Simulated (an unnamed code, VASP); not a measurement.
Fe: VASP beside the unnamed code

```xyz
1
Lattice="-1.3814 1.3814 1.4390 1.3814 -1.3814 1.4390 1.3814 1.3814 -1.4390" Properties=species:S:1:pos:R:3 pbc="T T T"
Fe    0.0000    0.0000    0.0000
```

Change from the starting cell: strain -0.040 along x and y, +0.000 along z, atoms carried along.

Alike in both runs: task single point; functional PBEsol; k mesh 24 × 24 × 24; occupations gaussian, width 0.15 eV; collinear spin.

```csv
,VASP,unnamed code
version,VASP 6.6.1,unnamed code
potentials or method,"VASP PAW PBE potentials, release 64 (Fe)","scalar-relativistic, plane waves, PAW"
plane-wave cutoff (eV),520,420
valence electrons in the cell,8,16
```

The unnamed code gave:

```
gap on the k mesh at the Fermi level (eV)                     : none
pressure (GPa)                                                : -3.1
traceless stress, the component that is largest in VASP (GPa) : -3.55
net moment per atom (μB)                                      : 2.12
size of the moment on the site where the two differ most (μB) : 2.14
```

**Question.** Estimate VASP's values.

**Answer.** gap on the k mesh at the Fermi level (eV): none; pressure (GPa): -3.2; traceless stress, the component that is largest in VASP (GPa): -3.54; net moment per atom (μB): 2.13; size of the moment on the site where the two differ most (μB): 2.11.

VASP's potentials were made for PBE, not for PBEsol. Site moments also hang on the region over which each program counts them. A gap of «none» marks a metal or a gap that the smearing closes. VASP's potentials hold 8 valence electrons a cell and the unnamed code's 16, so a difference there can come from the potentials and not from the codes.

Time and hardware:

- unnamed code: 29 s of wall time on 1 thread of an Arm Neoverse V2, started by `dft run input.yaml --threads 1 --pin off --max-ram 2560MiB --backend cpu --events-out ev --progress --plain --runs-dir out`.

Each time is that of a single run on a host shared with other jobs, which can slow it. A time includes anything else that the run computed. The unnamed code was a development build. These times show the scale of the cost.
